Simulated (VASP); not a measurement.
Set up this calculation in VASP 6.6.1, as the native input.

| Quantity | Value |
| --- | --- |
| Task | single point |
| Functional | PBE |
| Potentials or basis | VASP PAW PBE potentials, release 64 (In_d, Sb, As) |
| Cutoff | 520 eV |
| k mesh | 4 × 4 × 4 |
| Occupations | gaussian, width 0.2 eV |
| Spin | no spin polarisation |
| Dipole correction | no |
| Further INCAR settings | ALGO = Normal; EDIFF = 1e-06; NBANDS = 46 |

The structure of In4Sb3As lies in POSCAR:

```
In4Sb3As
1.0
    6.5261802000      0.0000000000      0.0000000000
    0.0000000000      6.5261802000      0.0000000000
    0.0000000000      0.0000000000      6.5261802000
In Sb As
4 3 1
Direct
    0.2416650000      0.7583350000      0.2416650000
    0.2416650000      0.2416650000      0.7583350000
    0.7583350000      0.7583350000      0.7583350000
    0.7583350000      0.2416650000      0.2416650000
    0.0000000000      0.5000000000      0.5000000000
    0.5000000000      0.5000000000      0.0000000000
    0.5000000000      0.0000000000      0.5000000000
    0.0000000000      0.0000000000      0.0000000000
```

These files were run (other wordings do the same):

INCAR

```
SYSTEM = In4Sb3As
PREC = Accurate ; ENCUT = 520
EDIFF = 1E-6 ; ISMEAR = 0
SIGMA = 0.2 ; LREAL = .False.
LASPH = .True. ; NELM = 80
ALGO = Normal ; ISIF = 2
LWAVE = .False. ; LCHARG = .True.
GGA = PE ; LELF = .True.
LVHAR = .True. ; NBANDS = 46
```

KPOINTS

```
regular mesh
0
Gamma
  4 4 4
  0 0 0
```

Potentials or basis: VASP PAW PBE potentials, release 64 (In_d, Sb, As).

Run with:

```bash
$ cat potpaw_PBE.64/In_d/POTCAR potpaw_PBE.64/Sb/POTCAR potpaw_PBE.64/As/POTCAR > POTCAR
$ mpirun -np 1 vasp_std > vasp.out
```

Results of the run:

```json
{"Pressure": "0.0 GPa", "Largest force": "0.009 eV/Å", "Band gap on the k mesh": "zero (bands 36 and 37 overlap by 0.01 eV)"}
```

Caveat: semilocal functionals underestimate gaps, and a narrow one can read as zero; spin-orbit coupling is left out, which moves the levels of the heavy elements.

Wall time 87 s on 1 thread of Intel(R) Xeon(R) 6975P-C (Granite Rapids), on a shared host, peak memory 0.41 GiB.
